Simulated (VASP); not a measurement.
A run of VASP 6.6.1:

Contents of INCAR:

```
PREC = Accurate
ENCUT = 520
EDIFF = 1E-6
ISMEAR = 0
SIGMA = 0.01
LREAL = F
LASPH = T
NELM = 80
ALGO = Normal
ISIF = 2
LWAVE = F
LCHARG = F
GGA = PS
NBANDS = 19
```

KPOINTS

```
regular mesh
0
Gamma
  5 5 5
```

The input POSCAR:

```
TiO2
1.0
    1.4686267714      0.8479109430      4.6866367321
   -1.4686267714      0.8479109430      4.6866367321
    0.0000000000     -1.6958252424      4.6866361248
Ti O
1 2
Direct
    0.0000000000      0.0000000000      0.0000000000
    0.5982133584      0.5982133584      0.5982133584
    0.4017866416      0.4017866416      0.4017866416
```

Potentials or basis: VASP PAW PBE potentials, release 64 (Ti_sv, O).

Launch:

```sh
$ cat potpaw_PBE.64/Ti_sv/POTCAR potpaw_PBE.64/O/POTCAR > POTCAR
$ mpirun -np 1 vasp_std > vasp.out
```

Hardware: 1 thread of AMD EPYC 9R45 (Zen 5), with other jobs on the host.

Question: Estimate the wall time of this run.

Answer: It took 23 s on 1 thread of AMD EPYC 9R45 (Zen 5), with other jobs on the host, peak memory 0.2 GiB. Counts: scf iterations 16, k points 19.
